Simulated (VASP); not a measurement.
# B3P2 (P4/mmm) in VASP: single point with PBE

Aim: the single point of B3P2 with PBE.

All numbers are computed with VASP 6.6.1; they aren't measurements. Logs are shortened: lines on timing, memory, paths and dates and some standing lists are left out, and cuts for length are marked.

## 1. The cell of the first run

It takes space group P4/mmm (No. 123, tetragonal). Conventional cell: a = 7.587 Å, b = 7.587 Å, c = 4.682 Å, α = 90.00°, β = 90.00°, γ = 90.00°. B (site symmetry 2mm) has 2 B at 1.55 to 1.59 Å within 2.1 Å. B (site symmetry mmm) has 2 B at 1.55 Å within 2.1 Å. Within 2.9 Å of P (site symmetry m2m) lie 2 P at 2.18 Å and 3 B at 2.25 to 2.73 Å.

The cell was generated, and may not be a known phase.

## 2. Single point, PBE

File INCAR:

```
PREC = Accurate
ENCUT = 500
EDIFF = 1E-6
ISMEAR = 0
SIGMA = 0.2
LREAL = F
LASPH = T
NELM = 120
ALGO = Normal
ISIF = 2
LWAVE = F
LCHARG = T
GGA = PE
LELF = T
LVHAR = T
NBANDS = 30
GGA_COMPAT = F
```

File KPOINTS:

```
Automatic mesh
0
Gamma
  3 3 3
```

File POSCAR:

```
B3P2
1.0
    7.5873195511      0.0000000000      0.0000000000
    0.0000000000      7.5873195511      0.0000000000
    0.0000000000      0.0000000000      4.6816242710
B P
6 4
Direct
    0.0000000000      0.5000000000      0.6699135656
    0.5000000000      0.0000000000      0.6699135656
    0.0000000000      0.5000000000      0.3300864344
    0.5000000000      0.0000000000      0.3300864344
    0.0000000000      0.5000000000      0.0000000000
    0.5000000000      0.0000000000      0.0000000000
    0.2971735065      0.5000000000      0.0000000000
    0.7028264935      0.5000000000      0.0000000000
    0.5000000000      0.2971735065      0.0000000000
    0.5000000000      0.7028264935      0.0000000000
```

Potentials or basis: VASP PAW PBE potentials, release 64 (B, P).

Run with:

```sh
$ cat potpaw_PBE.64/B/POTCAR potpaw_PBE.64/P/POTCAR > POTCAR
$ mpirun -np 1 vasp_std > vasp.out
```

OUTCAR:

```text
PREC = Accurate
   ENCUT = 500
   EDIFF = 1E-6
   ISMEAR = 0
   LREAL = F
   LASPH = T
   NELM = 120
   ISIF = 2
   GGA = PE

 ion  position               nearest neighbor table
   1  0.000  0.500  0.670-   5 1.55   3 1.59
   2  0.500  0.000  0.670-   6 1.55   4 1.59
   3  0.000  0.500  0.330-   5 1.55   1 1.59
   4  0.500  0.000  0.330-   6 1.55   2 1.59
   5  0.000  0.500  0.000-   1 1.55   3 1.55   7 2.25   8 2.25
   6  0.500  0.000  0.000-   2 1.55   4 1.55   9 2.25  10 2.25
   7  0.297  0.500  0.000-   9 2.18  10 2.18   5 2.25
   8  0.703  0.500  0.000-   9 2.18  10 2.18   5 2.25
   9  0.500  0.297  0.000-   7 2.18   8 2.18   6 2.25
  10  0.500  0.703  0.000-   7 2.18   8 2.18   6 2.25

  LATTYP: Found a simple tetragonal cell.
 ALAT       =     7.5873195511
 C/A-ratio  =     0.6170327003

  Lattice vectors:

 A1 = (   7.5873195511,   0.0000000000,   0.0000000000)
 A2 = (   0.0000000000,   7.5873195511,   0.0000000000)
 A3 = (   0.0000000000,   0.0000000000,   4.6816242710)

Analysis of symmetry for initial positions (statically):
=====================================================================
 Subroutine PRICEL returns:
 Original cell was already a primitive cell.

 Routine SETGRP: Setting up the symmetry group for a
 simple tetragonal supercell.

 Subroutine GETGRP returns: Found 16 space group operations
 (whereof 16 operations were pure point group operations)
 out of a pool of 16 trial point group operations.

The static configuration has the point symmetry D_4h.

Analysis of symmetry for dynamics (positions and initial velocities):
=====================================================================
 Subroutine PRICEL returns:
 Original cell was already a primitive cell.

 Routine SETGRP: Setting up the symmetry group for a
 simple tetragonal supercell.

 Subroutine GETGRP returns: Found 16 space group operations
 (whereof 16 operations were pure point group operations)
 out of a pool of 16 trial point group operations.

The dynamic configuration has the point symmetry D_4h.

 Subroutine INISYM returns: Found 16 space group operations
 (whereof 16 operations are pure point group operations),
 and found     1 'primitive' translations

----------------------------------------------------------------------------------------

                                     Primitive cell

[... 94 lines left out ...]
   ISYM   =      2    0-nonsym 1-usesym 2-fastsym
   POTIM  = 0.5000    time-step for ionic-motion
   TEBEG  =    0.0;   TEEND  =   0.0 temperature during run
   PSTRESS=    0.0 pullay stress
   NELECT =      38.0000    total number of electrons
   NUPDOWN=      -1.0000    fix difference up-down
   EMIN   =  10.00;   EMAX   =-10.00  energy-range for DOS
   EFERMI =   0.00;   METHOD = LEGACY
   ISMEAR =     0;   SIGMA  =   0.20  broadening in eV -4-tet -1-fermi 0-gaus
   EFERMI_NEDOS =   21; number of points for ismear=-14 and -15
   IALGO  =     38    algorithm
   IMIX   =      4    mixing-type and parameters
     AMIX     =   0.40;   BMIX     =  1.00
     AMIX_MAG =   1.60;   BMIX_MAG =  1.00
  volume/ion in A,a.u.               =      26.95       181.87
  Fermi-wavevector in a.u.,A,eV,Ry     =   0.852076  1.610190  9.878282  0.726033
  Thomas-Fermi vector in A             =   1.968308
   LORBIT       =      0    0 simple, 1 ext, 2 COOP (PROOUT), +10 PAW based schemes
   GGA     = PE    functional components
   LHFCALC =     F    Hartree Fock is set to
   AEXX    =    0.0000 exact exchange contribution
   IVDW    =     0    specifies the selected vdW correction
   LEPSILON=     F    determine dielectric tensor
   LRPA    =     F    only Hartree local field effects (RPA)
 non-spin polarized calculation
 Gauss-broadening in eV      SIGMA  =   0.20
  energy-cutoff  :      500.00
  volume of cell :      269.51
 maximum number of plane-waves:      6860
 NGX is ok and might be reduce to    56

 number of electron      37.9999997 magnetization

 Free energy of the ion-electron system (eV)
  ---------------------------------------------------
  ext. energy  EPLUGINS =         0.00000000
  ---------------------------------------------------
  free energy    TOTEN  =       -51.99216873 eV

  energy without entropy =      -51.96233445  energy(sigma->0) =      -51.97725159

 E-fermi :  -0.1415     XC(G=0):  -6.5050

 val. band max:       -0.3315574777   @ k =   0.3333   0.3333   0.0000
 cond. band min:       0.0507482322   @ k =   0.3333   0.3333   0.3333
 fundamental gap:      0.3823057099
 Fermi energy:        -0.1414824398

 k-point     1 :       0.0000    0.0000    0.0000
  band No.  band energies     occupation
      1     -13.9344      2.00000
      2     -10.6114      2.00000
      3     -10.6114      2.00000
      4     -10.3824      2.00000
      5      -9.6614      2.00000
      6      -6.2151      2.00000
[... 187 lines left out ...]
     29       5.5401      0.00000
     30       5.7087      0.00000

------------------------ aborting loop because EDIFF is reached ----------------------------------------

  FORCE on cell =-STRESS in cart. coord.  units (eV):
  Direction    XX          YY          ZZ          XY          YZ          ZX
  --------------------------------------------------------------------------------------
  -------------------------------------------------------------------------------------
  Total       -0.0938173     -0.0938173     -0.0127828      0.0000000      0.0000000      0.0000000
  in kB       -0.5577252     -0.5577252     -0.0759912      0.0000000      0.0000000      0.0000000
  external PRESSURE =      -0.3971472 kB  Pullay stress =       0.0000000 kB

 VOLUME and BASIS-vectors are now :
 -----------------------------------------------------------------------------
  energy-cutoff  :      500.00
  volume of cell :      269.51
      direct lattice vectors                 reciprocal lattice vectors
     7.587319551  0.000000000  0.000000000     0.131798851  0.000000000  0.000000000
     0.000000000  7.587319551  0.000000000     0.000000000  0.131798851  0.000000000
     0.000000000  0.000000000  4.681624271     0.000000000  0.000000000  0.213601080

 POSITION                                       TOTAL-FORCE (eV/Angst)
 -----------------------------------------------------------------------------------
      0.00000      3.79366      3.13628        -0.000000     -0.000000     -0.027146
      3.79366      0.00000      3.13628        -0.000000     -0.000000     -0.027146
      0.00000      3.79366      1.54534        -0.000000     -0.000000      0.027146
      3.79366      0.00000      1.54534        -0.000000     -0.000000      0.027146
      0.00000      3.79366      0.00000        -0.000000     -0.000000      0.000000
      3.79366      0.00000      0.00000        -0.000000     -0.000000      0.000000
      2.25475      3.79366      0.00000         0.019257     -0.000000      0.000000
      5.33257      3.79366      0.00000        -0.019257     -0.000000      0.000000
      3.79366      2.25475      0.00000        -0.000000      0.019257     -0.000000
      3.79366      5.33257      0.00000        -0.000000     -0.019257      0.000000
 -----------------------------------------------------------------------------------
    total drift:                               -0.000000     -0.000000      0.000000

  FREE ENERGIE OF THE ION-ELECTRON SYSTEM (eV)
  ---------------------------------------------------
  free  energy   TOTEN  =       -51.9921687253 eV

  energy  without entropy=      -51.9623344513  energy(sigma->0) =      -51.97725159
```

OSZICAR:

```text
N       E                     dE             d eps       ncg     rms          rms(c)
DAV:   1     0.155490052275E+03    0.15549E+03   -0.14105E+04   360   0.972E+02
DAV:   2    -0.415724314587E+02   -0.19706E+03   -0.18863E+03   474   0.183E+02
DAV:   3    -0.582113738182E+02   -0.16639E+02   -0.16361E+02   448   0.544E+01
DAV:   4    -0.586512163568E+02   -0.43984E+00   -0.43772E+00   554   0.938E+00
DAV:   5    -0.586580656496E+02   -0.68493E-02   -0.68438E-02   494   0.111E+00    0.150E+01
DAV:   6    -0.528161946007E+02    0.58419E+01   -0.23889E+01   432   0.180E+01    0.902E+00
DAV:   7    -0.521838285167E+02    0.63237E+00   -0.48152E+00   450   0.853E+00    0.455E+00
DAV:   8    -0.520061484958E+02    0.17768E+00   -0.70717E-01   472   0.321E+00    0.154E+00
DAV:   9    -0.519879983528E+02    0.18150E-01   -0.83061E-02   456   0.127E+00    0.513E-01
DAV:  10    -0.519893163309E+02   -0.13180E-02   -0.82808E-03   462   0.392E-01    0.206E-01
DAV:  11    -0.519909718499E+02   -0.16555E-02   -0.17519E-03   424   0.198E-01    0.678E-02
DAV:  12    -0.519919132497E+02   -0.94140E-03   -0.70728E-04   378   0.105E-01    0.357E-02
DAV:  13    -0.519921522765E+02   -0.23903E-03   -0.34386E-04   408   0.694E-02    0.142E-02
DAV:  14    -0.519921695161E+02   -0.17240E-04   -0.52757E-05   438   0.361E-02    0.928E-03
DAV:  15    -0.519921687253E+02    0.79074E-06   -0.80895E-06   434   0.152E-02
   1 F= -.51992169E+02 E0= -.51977252E+02  d E =-.298343E-01
```

stdout:

```text
POSCAR found type information on POSCAR B P
 POSCAR found :  2 types and      10 ions
 scaLAPACK will be used
 LDA part: xc-table for (Slater+PW92), standard interpolation
 POSCAR, INCAR and KPOINTS ok, starting setup
 FFT: planning ... GRIDC
 FFT: planning ... GRID_SOFT
 FFT: planning ... GRID
 WAVECAR not read
 entering main loop
```

It took 57 s on 1 thread of Intel Xeon 8481C, shared host; peak memory 0.32 GiB.

Results:

```
Free energy            : -51.9922 eV
Pressure               : 0.0 GPa
Largest force          : 0.027 eV/Å
Band gap on the k mesh : 0.38 eV (least direct gap 0.51 eV)
```

Forces on the atoms (eV/Å):
```
B    0.000  0.000 -0.027
B    0.000  0.000 -0.027
B    0.000  0.000  0.027
B    0.000  0.000  0.027
B    0.000  0.000  0.000
B    0.000  0.000  0.000
P    0.019  0.000  0.000
P   -0.019  0.000  0.000
P    0.000  0.019  0.000
P    0.000 -0.019  0.000
```

Caveat: the k points lie up to 0.45 Å⁻¹ apart. A k mesh can miss the band edges.
